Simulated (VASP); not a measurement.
The system is BiB.

```
CELL_PARAMETERS angstrom
3.78560 0.00000 0.00000
-1.89280 3.27843 0.00000
0.00000 0.00000 12.36379
ATOMIC_POSITIONS crystal
B 0.00000 0.00000 0.00000
B 0.33333 0.66667 0.25000
B 0.00000 0.00000 0.50000
B 0.66667 0.33333 0.75000
Bi 0.00000 0.00000 0.18750
Bi 0.33333 0.66667 0.43750
Bi 0.00000 0.00000 0.68750
Bi 0.66667 0.33333 0.93750
```

```yaml
Program: VASP 6.6.1
Task: relaxation of cell and atoms
Functional: PBE
Potentials_or_basis: VASP PAW PBE potentials, release 64 (B, Bi_d)
Cutoff: 600 eV
k_mesh: 12 × 12 × 2
Occupations: fermi-dirac, width 0.02 eV
Spin: no spin polarisation
```

At the start: pressure 8.2 GPa; volume 19.18 Å³/atom.

Where does the relaxation end?

Over 13 steps the energy falls by 42.7 meV/atom and the volume is 20.99 Å³/atom (+9.4 %); space group P6_3mc (No. 186, to 0.1 Å) before and after.

The path:
| step | energy change (eV) | largest force (eV/Å) | pressure (GPa) | volume (Å³) |
| --- | --- | --- | --- | --- |
| 1 | 0.0000 | 0.1209 | 8.15 | 153.44 |
| 2 | -0.2575 | 0.0653 | -3.12 | 176.16 |
| 3 | -0.3412 | 0.0674 | -0.01 | 167.94 |
| 4 | -0.3410 | 0.0673 | -0.14 | 168.24 |
| 5 | -0.3417 | 0.0257 | 0.04 | 167.83 |
| 6 | -0.3417 | 0.0206 | 0.05 | 167.75 |
| 7 | -0.3417 | 0.0201 | 0.07 | 167.73 |
| 8 | -0.3417 | 0.0201 | 0.08 | 167.74 |
| 9 | -0.3418 | 0.0084 | 0.05 | 167.89 |
| 10 | -0.3418 | 0.0101 | 0.00 | 167.94 |
| 11 | -0.3418 | 0.0071 | -0.01 | 167.92 |
| 12 | -0.3418 | 0.0065 | 0.00 | 167.90 |
| 13 | -0.3418 | 0.0049 | -0.01 | 167.90 |

Final structure:
```cif
data_structure
_symmetry_space_group_name_H-M 'P 1'
_symmetry_Int_Tables_number 1
_cell_length_a 3.8953
_cell_length_b 3.8953
_cell_length_c 12.7771
_cell_angle_alpha 90.000
_cell_angle_beta 90.000
_cell_angle_gamma 120.000
_cell_volume 167.90
loop_
_atom_site_label
_atom_site_type_symbol
_atom_site_fract_x
_atom_site_fract_y
_atom_site_fract_z
_atom_site_occupancy
B1 B 0.00000 0.00000 0.00061 1
B2 B 0.33333 0.66667 0.24945 1
B3 B 0.00000 0.00000 0.50061 1
B4 B 0.66667 0.33333 0.74945 1
Bi1 Bi 0.00000 0.00000 0.18707 1
Bi2 Bi 0.33333 0.66667 0.43787 1
Bi3 Bi 0.00000 0.00000 0.68707 1
Bi4 Bi 0.66667 0.33333 0.93787 1
```

Run time: the PBE cell relaxation behind this (8 atoms in its input) took 7.7 min of wall time on 4 MPI ranks of AMD EPYC 7R43 (Zen 3). Command: `mpirun -np 4 vasp_std > vasp.out`. The host was shared with other jobs.
